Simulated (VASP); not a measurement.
A run of VASP 6.6.1:

INCAR

```
PREC = Accurate ; ENCUT = 600
EDIFF = 1E-6 ; ISMEAR = 0
SIGMA = 0.1 ; LREAL = F
LASPH = T ; NELM = 200
ALGO = Normal ; ISIF = 2
LWAVE = F ; LCHARG = F
GGA = PE ; NBANDS = 14
GGA_COMPAT = F ; LMAXMIX = 6
```

Contents of KPOINTS:

```
Automatic mesh
0
Gamma
  6 6 6
```

File POSCAR:

```
AcC
1.0
    0.0000000000      3.0977882746      3.0977882746
    3.0977882746      0.0000000000      3.0977882746
    3.0977882746      3.0977882746      0.0000000000
Ac C
1 1
Direct
    0.0000000000      0.0000000000      0.0000000000
    0.2500000000      0.2500000000      0.2500000000
```

Potentials or basis: VASP PAW PBE potentials, release 64 (Ac, C).

The run is started by

```sh
$ cat potpaw_PBE.64/Ac/POTCAR potpaw_PBE.64/C/POTCAR > POTCAR
$ mpirun -np 1 vasp_std > vasp.out
```

Hardware: 1 thread of Intel(R) Xeon(R) 6975P-C (Granite Rapids), with other jobs on the host.

Question: Estimate the wall time of this run.

Answer: It took 11 s on 1 thread of Intel(R) Xeon(R) 6975P-C (Granite Rapids) (shared host), peak memory 0.21 GiB. Counts: scf iterations 14, k points 16.
